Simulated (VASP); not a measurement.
Here is a VASP 6.6.1 calculation.

File INCAR:

```
ALGO     = Normal         # electronic algorithm
DIPOL    = 0.5 0.5 0.612
EDIFF    = 1E-6           # SCF threshold, eV
ENCUT    = 400            # plane-wave cutoff, eV
GGA      = PS             # functional
GGA_COMPAT= F            
IDIPOL   = 3            
ISIF     = 2              # what is computed and relaxed
ISMEAR   = 0              # smearing method
LASPH    = T              # aspherical terms in the spheres
LCHARG   = F              # write CHGCAR
LDIPOL   = T            
LREAL    = F              # projectors in reciprocal space
LWAVE    = F              # write WAVECAR
NBANDS   = 20             # bands
NELM     = 120            # most SCF steps
NELMDL   = -8           
PREC     = Accurate       # precision mode
SIGMA    = 0.04           # smearing width, eV
```

File KPOINTS:

```
k-points
0
Gamma
  12 12 1
```

The input POSCAR:

```
MoSeS
1.0
    3.2029171761      0.0000000000      0.0000000000
   -1.6014585880      2.7738076407      0.0000000000
    0.0000000000      0.0000000000     25.4949690331
S Mo Se
1 1 1
Direct
    0.6666666667      0.3333333333      0.5475658285
    0.3333333333      0.6666666667      0.6115567553
    0.6666666667      0.3333333333      0.6780262169
```

Potentials or basis: VASP PAW PBE potentials, release 64 (S, Mo_sv, Se).

The run is started by

```bash
$ cat potpaw_PBE.64/S/POTCAR potpaw_PBE.64/Mo_sv/POTCAR potpaw_PBE.64/Se/POTCAR > POTCAR
$ mpirun -np 1 vasp_std > vasp.out
```

(1) Estimate the largest force.

(2) What does it give for the band gap on the k mesh?

Results:

(1) 1.593 eV/Å.

(2) 1.59 eV (least direct gap 1.77 eV).

Caveat: the PAW data sets were made with another functional, which shifts forces and pressure a little.

Time and hardware: the PBEsol single point behind this (3 atoms in its input) took 3.2 min (wall time) on one MPI rank of AMD EPYC 7R13. The host was shared with other jobs, which can slow a run.
